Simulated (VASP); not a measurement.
Here is a VASP 6.6.1 calculation.

INCAR

```
SYSTEM = Nd2CdC2
PREC     = Accurate       ! precision mode
ENCUT    = 600            ! plane-wave cutoff, eV
EDIFF    = 1E-6           ! SCF threshold, eV
ISMEAR   = 0              ! smearing method
SIGMA    = 0.1            ! smearing width, eV
LREAL    = .False.        ! projectors in reciprocal space
LASPH    = .True.         ! aspherical terms in the spheres
NELM     = 200            ! most SCF steps
ALGO     = Normal         ! electronic algorithm
ISIF     = 2              ! what is computed and relaxed
LWAVE    = .False.        ! write WAVECAR
LCHARG   = .False.        ! write CHGCAR
GGA      = PE             ! functional
NBANDS   = 32             ! bands
GGA_COMPAT= .False.      
LMAXMIX  = 6              ! l up to which the mixer works
```

File KPOINTS:

```
Automatic mesh
0
Gamma
  6 6 6
  0 0 0
```

File POSCAR:

```
Nd2CdC2
1.0
   -1.9051766169      1.9051766169      6.8061510609
    1.9051766169     -1.9051766169      6.8061510609
    1.9051766169      1.9051766169     -6.8061510609
Nd Cd C
2 1 2
Direct
    0.1589256435      0.1589256435      0.0000000000
    0.8410743565      0.8410743565      0.0000000000
    0.5000000000      0.5000000000      0.0000000000
    0.6602555109      0.6602555109      0.0000000000
    0.3397444891      0.3397444891      0.0000000000
```

Potentials or basis: VASP PAW PBE potentials, release 64 (Nd, Cd, C).

The run is started by

```console
$ cat potpaw_PBE.64/Nd/POTCAR potpaw_PBE.64/Cd/POTCAR potpaw_PBE.64/C/POTCAR > POTCAR
$ mpirun -np 1 vasp_std > vasp.out
```

Problem. What does it give for the largest force?

Solution. 0.744 eV/Å.

Problem. Predict the band gap on the k mesh.

Solution. Zero (bands 24 and 25 overlap by 0.04 eV).

Stress tensor (GPa, compression positive):
```
-8.54  0.00  0.00
 0.00 -8.54  0.00
 0.00  0.00 -3.25
```

Caveat: the highest band is partly filled, so the run has too few bands; the stress differs along the axes, from -9 to -3 GPa; spin-orbit coupling is left out, which moves the levels of the heavy elements; semilocal functionals describe open f shells poorly, which spoils levels, moments and volumes. Spin polarisation is off, so any magnetic state and its effect on volume and gap are missing.

Cost: the PBE single point behind this (5 atoms in its input) took 9.1 min (wall time) on one MPI rank of AMD EPYC 9R45 (Zen 5). The host was shared with other jobs.
